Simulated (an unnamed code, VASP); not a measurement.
One calculation of Cd, two programs

The input INCAR:

```
SYSTEM = Cd
PREC     = Accurate       ! precision mode
ENCUT    = 520            ! plane-wave cutoff, eV
EDIFF    = 1E-6           ! SCF threshold, eV
ISMEAR   = 0              ! smearing method
SIGMA    = 0.15           ! smearing width, eV
LREAL    = .False.        ! projectors in reciprocal space
LASPH    = .True.         ! aspherical terms in the spheres
NELM     = 60             ! most SCF steps
ALGO     = Normal         ! electronic algorithm
ISIF     = 2              ! what is computed and relaxed
LWAVE    = .False.        ! write WAVECAR
LCHARG   = .False.        ! write CHGCAR
GGA      = PE             ! functional
NBANDS   = 12             ! bands
```

File KPOINTS:

```
Automatic mesh
0
Gamma
  18 18 18
  0 0 0
```

The input POSCAR:

```
Cd
1.0
    0.0000000000      2.4761729214      1.8182537762
    2.4761729214      0.0000000000      1.8182537762
    2.4761729214      2.4761729214      0.0000000000
Cd
1
Direct
    0.0000000000      0.0000000000      0.0000000000
```

Input for the unnamed code:

```yaml
crystal:
  lattice:
    - [0.0, 2.4761729214, 1.8182537762]
    - [2.4761729214, 0.0, 1.8182537762]
    - [2.4761729214, 2.4761729214, 0.0]
  atoms:
    - { symbol: Cd, position: [0.0, 0.0, 0.0] }
basis:
  ecutwfc: 420
kpoints:
  mp_grid: { grid: [18, 18, 18] }
hamiltonian:
  xc: pbe
scf:
  occupations: { method: gaussian, width: 0.15 }
output:
  forces: true
  stress: true
  eigenvalues: true
```

Alike in both runs: task single point; functional PBE; k mesh 18 × 18 × 18; occupations gaussian, width 0.15 eV; no spin polarisation.

|  | VASP | unnamed code |
| --- | --- | --- |
| version | VASP 6.6.1 | unnamed code |
| potentials or method | VASP PAW PBE potentials, release 64 (Cd) | scalar-relativistic, plane waves, PAW |
| plane-wave cutoff (eV) | 520 | 420 |
| valence electrons in the cell | 12 | 20 |

```tsv
	VASP	unnamed code	unnamed code less VASP
gap on the k mesh at the Fermi level (eV)	none	none	-
pressure (GPa)	2.3	2.1	-0.26
traceless stress, the component that is largest in VASP (GPa)	0.47	0.47	-0.002
```

A gap of «none» marks a metal or a gap that the smearing closes. VASP's potentials hold 12 valence electrons a cell and the unnamed code's 20, so a difference there can come from the potentials and not from the codes.

Run times:

|  | unnamed code | VASP |
| --- | --- | --- |
| wall time | 5.7 s | not given |
| run on | 1 thread | 1 core |
| processor | Arm Neoverse V2 | AMD EPYC 7R13 |
| launch command | `dft run input.yaml --threads 1 --pin off --max-ram 2048MiB --backend cpu --events-out ev --progress --plain --runs-dir out` | `mpirun -np 1 vasp_std > vasp.out` |

Each run was timed once on a host shared with other jobs, which can slow it. A time includes anything else that the run computed. The unnamed code was a development build. These times show the scale of the cost.
